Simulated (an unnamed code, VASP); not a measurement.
## KZrO2: VASP beside the unnamed code

Contents of INCAR:

```
SYSTEM = KZrO2
PREC     = Accurate       ! precision mode
ENCUT    = 600            ! plane-wave cutoff, eV
EDIFF    = 1E-6           ! SCF threshold, eV
ISMEAR   = 0              ! smearing method
SIGMA    = 0.1            ! smearing width, eV
LREAL    = .False.        ! projectors in reciprocal space
LASPH    = .True.         ! aspherical terms in the spheres
NELM     = 200            ! most SCF steps
ALGO     = Normal         ! electronic algorithm
ISIF     = 2              ! what is computed and relaxed
LWAVE    = .False.        ! write WAVECAR
LCHARG   = .True.         ! write CHGCAR
ISPIN    = 2              ! spin polarisation
MAGMOM   = 0 1 0 0        ! initial moments
LORBIT   = 11             ! projections on sites
LMAXMIX  = 4              ! l up to which the mixer works
GGA      = PE             ! functional
LELF     = .True.         ! ELF
LVHAR    = .True.       
NBANDS   = 28             ! bands
GGA_COMPAT= .False.
```

KPOINTS

```
Automatic mesh
0
Gamma
  6 6 4
  0 0 0
```

Contents of POSCAR:

```
KZrO2
1.0
    3.5470475196      0.0000000000      0.0000000000
    0.0000000000      3.5470475196      0.0000000000
    0.0000000000      0.0000000000      7.3996188937
K Zr O
1 1 2
Direct
    0.0000000000      0.0000000000      0.5000000000
    0.0000000000      0.0000000000      0.0000000000
    0.0000000000      0.5000000000      0.8690810683
    0.5000000000      0.0000000000      0.1309189317
```

Input for the unnamed code:

```yaml
crystal:
  lattice:
    - [3.5470475196, 0.0, 0.0]
    - [0.0, 3.5470475196, 0.0]
    - [0.0, 0.0, 7.3996188937]
  atoms:
    - { symbol: K, position: [0.0, 0.0, 0.5] }
    - { symbol: Zr, position: [0.0, 0.0, 0.0], spin: 1.0 }
    - { symbol: O, position: [0.0, 0.5, 0.8690810683] }
    - { symbol: O, position: [0.5, 0.0, 0.1309189317] }
basis:
  ecutwfc: 420
kpoints:
  mp_grid: { grid: [6, 6, 4] }
hamiltonian:
  xc: pbe
scf:
  occupations: { method: gaussian, width: 0.1 }
  lower_state_search: "off"
output:
  forces: true
  stress: true
  eigenvalues: true
  populations: true
magnetization:
  spin_polarized: true
```

Alike in both runs: task single point; functional PBE; k mesh 6 × 6 × 4; occupations gaussian, width 0.1 eV; collinear spin.

```csv
,VASP,unnamed code
version,VASP 6.6.1,unnamed code
potentials or method,"VASP PAW PBE potentials, release 64 (K_sv, Zr_sv, O)","scalar-relativistic, plane waves, PAW"
plane-wave cutoff (eV),600,420
valence electrons in the cell,33,33
```

|  | VASP | unnamed code | unnamed code less VASP |
| --- | --- | --- | --- |
| gap on the k mesh at the Fermi level (eV) | none | none | - |
| pressure (GPa) | 0.4 | 0.3 | -0.07 |
| traceless stress, the component that is largest in VASP (GPa) | -0.24 | -0.16 | +0.079 |
| rms of the force components (eV/Å) | 0.025 | 0.011 | -0.0142 |
| net moment per atom (μB) | 0.02 | 0.02 | 0.000 |
| size of the moment on the site where the two differ most (μB) | 0.03 | 0.02 | -0.018 |

Site moments also hang on the region over which each program counts them. Atom by atom the forces differ by 0.014 eV/Å (rms over components). A gap of «none» marks a metal or a gap that the smearing closes. The unnamed code's warnings: seeded moment not kept.

How long it took:

|  | VASP | unnamed code |
| --- | --- | --- |
| wall time | not given | 74 s |
| run on | 1 core | 1 thread |
| processor | virtual AMD Turin | Intel Xeon at 2.5 GHz (Skylake/Cascade Lake) |
| launch command | `mpirun -np 1 vasp_std > vasp.out` | `dft run input.yaml --threads 1 --pin off --max-ram 2560MiB --backend cpu --events-out ev --progress --plain --runs-dir out` |

Each time is that of a single run on a host shared with other jobs, which can slow it. A time includes anything else that the run computed. The unnamed code was a development build.
